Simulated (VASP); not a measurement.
Runs of VASP 6.6.1 on CaZn. The structure is that of space group P-6m2 (No. 187), or close to it. The cells are those of the table. 

```csv
cell,further INCAR settings,gap on the mesh (eV),pressure (GPa)
"a = 4.136, b = 4.136, c = 3.886 Å, angles 90.0, 90.0, 120.0°, 2 atoms",ALGO = Fast; EDIFF = 1e-07; NBANDS = 18,none,(a)
"a = 3.687, b = 3.687, c = 4.890 Å, angles 90.0, 90.0, 120.0°, 2 atoms",ALGO = Fast; EDIFF = 1e-06; NBANDS = 18,none,-3.6
"a = 3.972, b = 3.972, c = 4.214 Å, angles 90.0, 90.0, 120.0°, 2 atoms",ALGO = Fast; EDIFF = 1e-06; NBANDS = 18,none,(b)
"a = 4.029, b = 4.029, c = 4.096 Å, angles 90.0, 90.0, 120.0°, 2 atoms",ALGO = Fast; EDIFF = 1e-06; NBANDS = 18,none,-3.0
"a = 3.796, b = 3.796, c = 4.615 Å, angles 90.0, 90.0, 120.0°, 2 atoms",ALGO = Fast; EDIFF = 1e-06; NBANDS = 18,none,-3.5
```

Alike in all rows: task single point; level LDA; potentials or basis VASP PAW LDA potentials, release 64 (Ca_sv, Zn); no spin polarisation; k mesh 15 × 15 × 12; cutoff (eV) 520; smearing gaussian 0.15 eV.

**Question.** Fill in the values left out.

**Answer.** (a) -2.8; (b) -3.2.

Caveats: the cell stands under tension (at least some runs).

A gap of «none» marks levels without a gap at the run's occupations.

Timing: 5 timed runs behind this (LDA single point; inputs of 2 atoms) took 78 to 93 s of wall time each (median 89 s), on one MPI rank of Intel Xeon 6975P-C (Granite Rapids). Launch command: `mpirun -np 1 vasp_std > vasp.out`. The hosts were shared, so the times are rough.
